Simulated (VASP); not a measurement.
# ZnSe2 (Pnnm) in VASP: a series of runs, part 2 of 2

VASP 6.6.1.

### 3 Single point, PBE

This run uses another cell than the first one, of 22.18 Å³/atom.

INCAR

```
ALGO = Normal ; EDIFF = 1E-6
ENCUT = 520 ; GGA = PE
ISIF = 2 ; ISMEAR = 0
LASPH = T ; LCHARG = F
LREAL = F ; LWAVE = F
NBANDS = 33 ; NELM = 60
PREC = Accurate ; SIGMA = 0.1
```

KPOINTS

```
k-points
0
Gamma
  4 4 4
```

POSCAR

```
ZnSe2
1.0
    5.1699023394      0.0000000000      0.0000000000
    0.0000000000      6.3379820440      0.0000000000
    0.0000000000      0.0000000000      4.0613977793
Zn Se
2 4
Direct
    0.0000000000      0.0000000000      0.0000000000
    0.5000000000      0.5000000000      0.5000000000
    0.1892227903      0.3899839559      0.0000000000
    0.3107772097      0.8899839559      0.5000000000
    0.8107772097      0.6100160441      0.0000000000
    0.6892227903      0.1100160441      0.5000000000
```

Potentials or basis: VASP PAW PBE potentials, release 64 (Zn, Se).

Started as:

```sh
$ cat potpaw_PBE.64/Zn/POTCAR potpaw_PBE.64/Se/POTCAR > POTCAR
$ mpirun -np 1 vasp_std > vasp.out
```

OUTCAR:

```text
EDIFF = 1E-6
   ENCUT = 520
   GGA = PE
   ISIF = 2
   ISMEAR = 0
   LASPH = T
   LREAL = F
   NELM = 60
   PREC = Accurate

 ion  position               nearest neighbor table
   1  0.000  0.000  0.000-   3 2.66   5 2.66   4 2.68   6 2.68   4 2.68   6 2.68
   2  0.500  0.500  0.500-   4 2.66   6 2.66   5 2.68   3 2.68   3 2.68   5 2.68
   3  0.189  0.390  0.000-   5 2.40   1 2.66   2 2.68   2 2.68
   4  0.311  0.890  0.500-   6 2.40   2 2.66   1 2.68   1 2.68
   5  0.811  0.610  0.000-   3 2.40   1 2.66   2 2.68   2 2.68
   6  0.689  0.110  0.500-   4 2.40   2 2.66   1 2.68   1 2.68

  LATTYP: Found a simple orthorhombic cell.
 ALAT       =     4.0613977793
 B/A-ratio  =     1.2729367130
 C/A-ratio  =     1.5605420568

  Lattice vectors:

 A1 = (   0.0000000000,   0.0000000000,   4.0613977793)
 A2 = (   5.1699023394,   0.0000000000,   0.0000000000)
 A3 = (   0.0000000000,   6.3379820440,   0.0000000000)

Analysis of symmetry for initial positions (statically):
=====================================================================
 Subroutine PRICEL returns:
 Original cell was already a primitive cell.

 Routine SETGRP: Setting up the symmetry group for a
 simple orthorhombic supercell.

 Subroutine GETGRP returns: Found  8 space group operations
 (whereof  4 operations were pure point group operations)
 out of a pool of  8 trial point group operations.

The static configuration has the point symmetry C_2h.
 The point group associated with its full space group is D_2h.

Analysis of symmetry for dynamics (positions and initial velocities):
=====================================================================
 Subroutine PRICEL returns:
 Original cell was already a primitive cell.

 Routine SETGRP: Setting up the symmetry group for a
 simple orthorhombic supercell.
[... 133 lines left out ...]
     AMIX     =   0.40;   BMIX     =  1.00
     AMIX_MAG =   1.60;   BMIX_MAG =  1.00
  volume/ion in A,a.u.               =      22.18       149.68
  Fermi-wavevector in a.u.,A,eV,Ry     =   1.165339  2.202171 18.476916  1.358015
  Thomas-Fermi vector in A             =   2.301866
   LORBIT       =      0    0 simple, 1 ext, 2 COOP (PROOUT), +10 PAW based schemes
   GGA     = PE    functional components
   LHFCALC =     F    Hartree Fock is set to
   AEXX    =    0.0000 exact exchange contribution
   IVDW    =     0    specifies the selected vdW correction
   LEPSILON=     F    determine dielectric tensor
   LRPA    =     F    only Hartree local field effects (RPA)
 non-spin polarized calculation
 Gauss-broadening in eV      SIGMA  =   0.10
  energy-cutoff  :      520.00
  volume of cell :      133.08
 maximum number of plane-waves:      3616
 NGX is ok and might be reduce to    40
   NGX = 19   NGY = 23   NGZ = 15

 number of electron      48.0000008 magnetization

 Free energy of the ion-electron system (eV)
  ---------------------------------------------------
  ext. energy  EPLUGINS =         0.00000000
  ---------------------------------------------------
  free energy    TOTEN  =       -17.98532750 eV

  energy without entropy =      -17.98395157  energy(sigma->0) =      -17.98463953

 E-fermi :   3.3763     XC(G=0):  -9.7162

 val. band max:        3.2461886460   @ k =   0.0000   0.5000   0.0000
 cond. band min:       3.4799775522   @ k =   0.2500   0.0000   0.0000
 fundamental gap:      0.2337889061
 Fermi energy:         3.3763256351

 k-point     1 :       0.0000    0.0000    0.0000
  band No.  band energies     occupation
      1     -11.8209      2.00000
      2     -10.8250      2.00000
      3      -8.6261      2.00000
      4      -8.4301      2.00000
      5      -3.9118      2.00000
      6      -3.8415      2.00000
[... 853 lines left out ...]
     32       9.1115      0.00000
     33      11.0031      0.00000

 [... further k-points ...]

------------------------ aborting loop because EDIFF is reached ----------------------------------------

  FORCE on cell =-STRESS in cart. coord.  units (eV):
  Direction    XX          YY          ZZ          XY          YZ          ZX
  --------------------------------------------------------------------------------------
  -------------------------------------------------------------------------------------
  Total        0.1432362      0.1245586      0.0718619     -0.0000000      0.0000000      0.0000000
  in kB        1.7244661      1.4995999      0.8651681     -0.0000000      0.0000000      0.0000000
  external PRESSURE =       1.3630780 kB  Pullay stress =       0.0000000 kB

 VOLUME and BASIS-vectors are now :
 -----------------------------------------------------------------------------
  energy-cutoff  :      520.00
  volume of cell :      133.08
      direct lattice vectors                 reciprocal lattice vectors
     5.169902339  0.000000000  0.000000000     0.193427251  0.000000000  0.000000000
     0.000000000  6.337982044  0.000000000     0.000000000  0.157778926  0.000000000
     0.000000000  0.000000000  4.061397779     0.000000000  0.000000000  0.246220650

 POSITION                                       TOTAL-FORCE (eV/Angst)
 -----------------------------------------------------------------------------------
      0.00000      0.00000      0.00000         0.000000      0.000000      0.000000
      2.58495      3.16899      2.03070         0.000000      0.000000      0.000000
      0.97826      2.47171      0.00000        -0.025745      0.005544     -0.000000
      1.60669      5.64070      2.03070         0.025745      0.005544      0.000000
      4.19164      3.86627      0.00000         0.025745     -0.005544      0.000000
      3.56321      0.69728      2.03070        -0.025745     -0.005544     -0.000000
 -----------------------------------------------------------------------------------
    total drift:                                0.000000      0.000000     -0.000000

  FREE ENERGIE OF THE ION-ELECTRON SYSTEM (eV)
  ---------------------------------------------------
  free  energy   TOTEN  =       -17.9853275008 eV

  energy  without entropy=      -17.9839515664  energy(sigma->0) =      -17.98463953
```

stdout:

```text
POSCAR found type information on POSCAR ZnSe
 POSCAR found :  2 types and       6 ions
 scaLAPACK will be used
 LDA part: xc-table for (Slater+PW92), standard interpolation
 POSCAR, INCAR and KPOINTS ok, starting setup
 FFT: planning ... GRIDC
 FFT: planning ... GRID_SOFT
 FFT: planning ... GRID
 WAVECAR not read
 entering main loop
```

Wall time 44 s (1 thread of Intel Xeon 6975P-C (Granite Rapids), shared host); peak memory 0.27 GiB.

Results:

```yaml
Free_energy: -17.9853 eV
Pressure: 0.1 GPa
Largest_force: 0.026 eV/Å
Band_gap_on_the_k_mesh: 0.23 eV (least direct gap 0.53 eV)
```

Forces in eV/Å, atoms in the order of the input:
```
Zn   0.000  0.000  0.000
Zn   0.000  0.000  0.000
Se  -0.026  0.006  0.000
Se   0.026  0.006  0.000
Se   0.026 -0.006  0.000
Se  -0.026 -0.006  0.000
```

Levels at points of the mesh, in eV from the valence-band top:
| k point | band 20 | band 21 | band 22 | band 23 | band 24 | band 25 | band 26 | band 27 | band 28 | band 29 |
| --- | --- | --- | --- | --- | --- | --- | --- | --- | --- | --- |
| (0.00, 0.00, 0.00) | -2.92 | -1.94 | -0.47 | -0.24 | -0.02 | 1.51 | 1.55 | 2.37 | 2.50 | 4.18 |
| (0.50, 0.00, 0.00) | -2.29 | -1.14 | -1.14 | -0.98 | -0.98 | 0.75 | 0.75 | 2.47 | 2.47 | 4.40 |
| (0.00, 0.50, 0.00) | -2.92 | -2.42 | -2.42 | 0.00 | 0.00 | 0.81 | 0.81 | 3.13 | 3.13 | 4.78 |
| (0.50, 0.50, 0.00) | -1.93 | -1.49 | -1.49 | -1.48 | -1.48 | 1.59 | 1.59 | 2.24 | 2.24 | 3.61 |
| (0.00, 0.00, 0.50) | -3.48 | -1.94 | -1.94 | -1.94 | -1.94 | 1.18 | 1.18 | 2.16 | 2.16 | 6.56 |
| (0.50, 0.00, 0.50) | -3.80 | -3.74 | -3.74 | -0.15 | -0.15 | 1.61 | 1.61 | 4.19 | 4.19 | 5.65 |
| (0.00, 0.50, 0.50) | -2.93 | -2.27 | -2.27 | -1.73 | -1.73 | 1.09 | 1.09 | 2.58 | 2.58 | 4.87 |
| (0.50, 0.50, 0.50) | -3.07 | -1.70 | -1.70 | -1.01 | -1.01 | 0.75 | 0.75 | 3.44 | 3.44 | 4.84 |

A k mesh can miss the band edges.

### 4 Relaxation of cell and atoms, PBE

INCAR

```
PREC     = Accurate       # precision mode
ENCUT    = 600            # plane-wave cutoff, eV
EDIFF    = 1E-6           # SCF threshold, eV
ISMEAR   = 0              # smearing method
SIGMA    = 0.1            # smearing width, eV
LREAL    = F              # projectors in reciprocal space
LASPH    = T              # aspherical terms in the spheres
NELM     = 60             # most SCF steps
ALGO     = Normal         # electronic algorithm
ISIF     = 3              # what is computed and relaxed
LWAVE    = F              # write WAVECAR
LCHARG   = F              # write CHGCAR
GGA      = PE             # functional
IBRION   = 2              # ionic algorithm
NSW      = 90             # ionic steps
EDIFFG   = -0.04          # ionic threshold
```

KPOINTS

```
regular mesh
0
Gamma
  4 4 4
```

POSCAR

```
ZnSe2
1.0
    5.0007729000      0.0000000000      0.0000000000
    0.0000000000      6.0707578600      0.0000000000
    0.0000000000      0.0000000000      3.7956315000
Zn Se
2 4
Direct
    0.0000000000      0.0000000000      0.0000000000
    0.5000000000      0.5000000000      0.5000000000
    0.2029999900      0.3750000000      0.0000000000
    0.2970000100      0.8750000000      0.5000000000
    0.7970000100      0.6250000000      0.0000000000
    0.7029999900      0.1250000000      0.5000000000
```

Potentials or basis: VASP PAW PBE potentials, release 64 (Zn, Se).

Started as:

```sh
$ cat potpaw_PBE.64/Zn/POTCAR potpaw_PBE.64/Se/POTCAR > POTCAR
$ mpirun -np 1 vasp_std > vasp.out
```

OUTCAR:

```text
PREC = Accurate
   ENCUT = 600
   EDIFF = 1E-6
   ISMEAR = 0
   LREAL = F
   LASPH = T
   NELM = 60
   ISIF = 3
   GGA = PE
   IBRION = 2
   NSW = 90
   EDIFFG = -0.04

 ion  position               nearest neighbor table
   1  0.000  0.000  0.000-   3 2.49   5 2.49   4 2.53   6 2.53   4 2.53   6 2.53
   2  0.500  0.500  0.500-   4 2.49   6 2.49   5 2.53   3 2.53   3 2.53   5 2.53
   3  0.203  0.375  0.000-   1 2.49   2 2.53   2 2.53   5 2.53
   4  0.297  0.875  0.500-   2 2.49   1 2.53   1 2.53   6 2.53
   5  0.797  0.625  0.000-   1 2.49   2 2.53   2 2.53   3 2.53
   6  0.703  0.125  0.500-   2 2.49   1 2.53   1 2.53   4 2.53

  LATTYP: Found a simple orthorhombic cell.
 ALAT       =     3.7956315000
 B/A-ratio  =     1.3175074820
 C/A-ratio  =     1.5994065441

  Lattice vectors:

 A1 = (   0.0000000000,   0.0000000000,   3.7956315000)
[... 191 lines left out ...]
 E-fermi :   4.6462     XC(G=0): -10.4368

 val. band max:        4.6408024003   @ k =   0.0000   0.0000   0.0000
 cond. band min:       4.6686804667   @ k =   0.0000   0.2500   0.0000
 fundamental gap:      0.0278780665
 Fermi energy:         4.6462383916

 k-point     1 :       0.0000    0.0000    0.0000
  band No.  band energies     occupation
      1     -11.0702      2.00000
      2      -9.3579      2.00000
      3      -8.0736      2.00000
      4      -7.6680      2.00000
      5      -3.1887      2.00000
      6      -3.0236      2.00000
[... 1054 lines left out ...]
--------------------------------------- Ionic step        9  -------------------------------------------

 number of electron      48.0000021 magnetization

 Free energy of the ion-electron system (eV)
  ---------------------------------------------------
  ext. energy  EPLUGINS =         0.00000000
  ---------------------------------------------------
  free energy    TOTEN  =       -17.98317173 eV

  energy without entropy =      -17.98149430  energy(sigma->0) =      -17.98233302

 E-fermi :   3.3570     XC(G=0):  -9.7051

 val. band max:        3.2343786662   @ k =   0.0000   0.2500   0.0000
 cond. band min:       3.4518822125   @ k =   0.2500   0.0000   0.0000
 fundamental gap:      0.2175035463
 Fermi energy:         3.3570004214

 k-point     1 :       0.0000    0.0000    0.0000
  band No.  band energies     occupation
      1     -11.8294      2.00000
      2     -10.8401      2.00000
      3      -8.6554      2.00000
      4      -8.4554      2.00000
      5      -3.9261      2.00000
      6      -3.8586      2.00000
[... 768 lines left out ...]
  FREE ENERGIE OF THE ION-ELECTRON SYSTEM (eV)
  ---------------------------------------------------
  free  energy   TOTEN  =       -17.9831717334 eV

  energy  without entropy=      -17.9814942976  energy(sigma->0) =      -17.98233302

 reached required accuracy - stopping structural energy minimisation
```

OSZICAR:

```text
N       E                     dE             d eps       ncg     rms          rms(c)
DAV:   1     0.390508940999E+03    0.39051E+03   -0.24403E+04  1512   0.213E+03
DAV:   2     0.289358981634E+02   -0.36157E+03   -0.35062E+03  1548   0.432E+02
DAV:   3    -0.160218789571E+02   -0.44958E+02   -0.43287E+02  1832   0.141E+02
[... 78 lines left out ...]
DAV:   1    -0.179837057809E+02   -0.10515E-02   -0.49678E-02  1568   0.183E+00    0.209E-01
DAV:   2    -0.179833069524E+02    0.39883E-03   -0.52414E-03  1892   0.999E-01    0.878E-02
DAV:   3    -0.179832093469E+02    0.97606E-04   -0.25685E-04  1564   0.113E-01    0.429E-02
DAV:   4    -0.179831725218E+02    0.36825E-04   -0.49531E-05  1592   0.477E-02    0.973E-03
DAV:   5    -0.179831717334E+02    0.78843E-06   -0.76933E-06  1528   0.282E-02
   9 F= -.17983172E+02 E0= -.17982333E+02  d E =-.517674E-03
```

Wall time 4.3 min (1 thread of Intel Xeon 6975P-C (Granite Rapids), shared host); peak memory 0.3 GiB.

Results:

| Property | Result |
| --- | --- |
| Free energy | -17.9832 eV |
| Relaxed volume | 22.24 Å³/atom |
| Relaxed cell | a = 5.187 Å, b = 6.351 Å, c = 4.050 Å, α = 90.00°, β = 90.00°, γ = 90.00° |
| Space group after relaxing (to 0.1 Å) | Pnnm (No. 58) |
| Energy gained by relaxing | 140.0 meV/atom |
| Ionic steps | 9 |
| Pressure after relaxing | -0.1 GPa |
| Largest force after relaxing | 0.026 eV/Å |
| Band gap on the k mesh | 0.22 eV (least direct gap 0.52 eV) |

Forces in eV/Å, atoms in the order of the input:
```
Zn   0.000  0.000  0.000
Zn   0.000  0.000  0.000
Se   0.011  0.024  0.000
Se  -0.011  0.024  0.000
Se  -0.011 -0.024  0.000
Se   0.011 -0.024  0.000
```

Stress tensor (GPa, compression positive):
```
-0.22  0.00  0.00
 0.00 -0.08  0.00
 0.00  0.00  0.02
```

Step by step:
| step | energy change (eV) | largest force (eV/Å) | pressure (GPa) | volume (Å³) |
| --- | --- | --- | --- | --- |
| 1 | 0.0000 | 1.2952 | 10.31 | 115.23 |
| 2 | -0.6963 | 0.8377 | -2.51 | 137.07 |
| 3 | -0.7030 | 0.8769 | -1.57 | 134.55 |
| 4 | -0.8226 | 0.2067 | -0.08 | 133.17 |
| 5 | -0.8231 | 0.1833 | 0.07 | 133.08 |
| 6 | -0.8345 | 0.1154 | 0.06 | 133.16 |
| 7 | -0.8392 | 0.0539 | 0.05 | 133.25 |
| 8 | -0.8392 | 0.0548 | 0.05 | 133.24 |
| 9 | -0.8397 | 0.0263 | -0.09 | 133.42 |

Final structure:
```yaml
crystal:
  lattice:
    - [5.18679, 0.00000, 0.00000]
    - [0.00000, 6.35135, 0.00000]
    - [0.00000, 0.00000, 4.05008]
  atoms:
    - { symbol: Zn, position: [0.00000, 0.00000, 0.00000] }
    - { symbol: Zn, position: [0.50000, 0.50000, 0.50000] }
    - { symbol: Se, position: [0.18791, 0.38940, 0.00000] }
    - { symbol: Se, position: [0.31209, 0.88940, 0.50000] }
    - { symbol: Se, position: [0.81209, 0.61060, 0.00000] }
    - { symbol: Se, position: [0.68791, 0.11060, 0.50000] }
```

Levels at points of the mesh, in eV from the valence-band top:
| k point | band 22 | band 23 | band 24 | band 25 | band 26 | band 27 |
| --- | --- | --- | --- | --- | --- | --- |
| (0.00, 0.00, 0.00) | -0.46 | -0.24 | -0.02 | 1.52 | 1.53 | 2.34 |
| (0.50, 0.00, 0.00) | -1.16 | -0.96 | -0.96 | 0.73 | 0.73 | 2.48 |
| (0.00, 0.50, 0.00) | -2.41 | 0.00 | 0.00 | 0.78 | 0.78 | 3.16 |
| (0.50, 0.50, 0.00) | -1.52 | -1.44 | -1.44 | 1.58 | 1.58 | 2.23 |
| (0.00, 0.00, 0.50) | -1.97 | -1.95 | -1.95 | 1.16 | 1.16 | 2.13 |
| (0.50, 0.00, 0.50) | -3.74 | -0.18 | -0.18 | 1.60 | 1.60 | 4.13 |
| (0.00, 0.50, 0.50) | -2.28 | -1.77 | -1.77 | 1.10 | 1.10 | 2.52 |
| (0.50, 0.50, 0.50) | -1.71 | -1.04 | -1.04 | 0.72 | 0.72 | 3.41 |

Caveat: the volume moved by over 15 % at a fixed basis, so the end points are rough.

### 5 Single point, PBE

This run uses another cell than the first one, of 22.14 Å³/atom.

INCAR

```
SYSTEM = ZnSe2
PREC = Accurate
ENCUT = 520
EDIFF = 1E-6
ISMEAR = 0
SIGMA = 0.01
LREAL = .FALSE.
LASPH = .TRUE.
NELM = 100
ALGO = Normal
ISIF = 2
LWAVE = .FALSE.
LCHARG = .FALSE.
GGA = PE
NBANDS = 33
```

KPOINTS

```
regular mesh
0
G
  8 6 10
  0 0 0
```

POSCAR

```
ZnSe2
1.0
    5.1714461544      0.0000000000      0.0000000000
    0.0000000000      6.4019957352      0.0000000000
    0.0000000000      0.0000000000      4.0118510419
Zn Se
2 4
Direct
    0.0000000000      0.0000000000      0.0000000000
    0.5000000000      0.5000000000      0.5000000000
    0.1882757993      0.3904000162      0.0000000000
    0.3117242007      0.8904000162      0.5000000000
    0.8117242007      0.6095999838      0.0000000000
    0.6882757993      0.1095999838      0.5000000000
```

Started as:

```sh
$ cat potpaw_PBE.64/Zn/POTCAR potpaw_PBE.64/Se/POTCAR > POTCAR
$ mpirun -np 1 vasp_std > vasp.out
```

Wall time 3.3 min (1 thread of Intel Xeon 6975P-C (Granite Rapids), shared host); peak memory 0.53 GiB.

Results (log left out):

```yaml
Free_energy: -18.0216 eV
Pressure: 0.2 GPa
Largest_force: 0.018 eV/Å
Band_gap_on_the_k_mesh: 0.14 eV (least direct gap 0.37 eV)
```

Forces on the atoms (eV/Å):
```
Zn   0.000  0.000  0.000
Zn   0.000  0.000  0.000
Se   0.014 -0.011  0.000
Se  -0.014 -0.011  0.000
Se  -0.014  0.011  0.000
Se   0.014  0.011  0.000
```

Levels at points of the mesh, in eV from the valence-band top:
```
           k point  band 21  band 22  band 23  band 24  band 25  band 26  band 27  band 28
(0.00, 0.00, 0.00)    -2.00    -0.56    -0.26    -0.01     1.45     1.53     2.28     2.53
(0.50, 0.00, 0.00)    -1.16    -1.16    -1.01    -1.01     0.68     0.68     2.43     2.43
(0.00, 0.50, 0.00)    -2.48    -2.48    -0.02    -0.02     0.70     0.70     3.12     3.12
(0.50, 0.50, 0.00)    -1.56    -1.56    -1.47    -1.47     1.50     1.50     2.23     2.23
(0.00, 0.00, 0.50)    -2.04    -2.04    -2.02    -2.02     1.12     1.12     2.05     2.05
(0.50, 0.00, 0.50)    -3.81    -3.81    -0.21    -0.21     1.53     1.53     4.03     4.03
(0.00, 0.50, 0.50)    -2.40    -2.40    -1.83    -1.83     1.01     1.01     2.48     2.48
(0.50, 0.50, 0.50)    -1.87    -1.87    -1.05    -1.05     0.67     0.67     3.38     3.38
```

### 6 The runs side by side

```csv
task,cell,k mesh,cutoff (eV),smearing,gap on the mesh (eV),pressure (GPa),largest force (eV/Å)
single point,"a = 5.001, b = 6.071, c = 3.796 Å, 6 atoms, atomic positions A",4 × 4 × 4,520,gaussian 0.1 eV,none,10.3,1.29
single point,"a = 5.170, b = 6.338, c = 4.061 Å, 6 atoms, atomic positions B",4 × 4 × 4,520,gaussian 0.1 eV,0.23,0.1,0.03
relaxation of cell and atoms,"relaxed from a = 5.001, b = 6.071, c = 3.796 Å, 6 atoms, atomic positions A",4 × 4 × 4,600,gaussian 0.1 eV,0.22,-0.1,0.03
single point,"a = 5.171, b = 6.402, c = 4.012 Å, 6 atoms, atomic positions B",8 × 6 × 10,520,gaussian 0.01 eV,0.14,0.2,0.02
```

Alike in all rows: level PBE; potentials or basis VASP PAW PBE potentials, release 64 (Zn, Se); no spin polarisation.

Caveats: some runs use coarse meshes; semilocal functionals underestimate gaps, so a narrow gap can read as zero (at least some runs); forces of over 1 eV/Å act on the atoms, so gaps and moduli don't describe the material at rest (at least some runs); the volume moved by over 15 % at a fixed basis, so the end points are rough (at least some runs).

Total energies depend on the potentials used, so only differences within one code and one set of settings carry meaning.
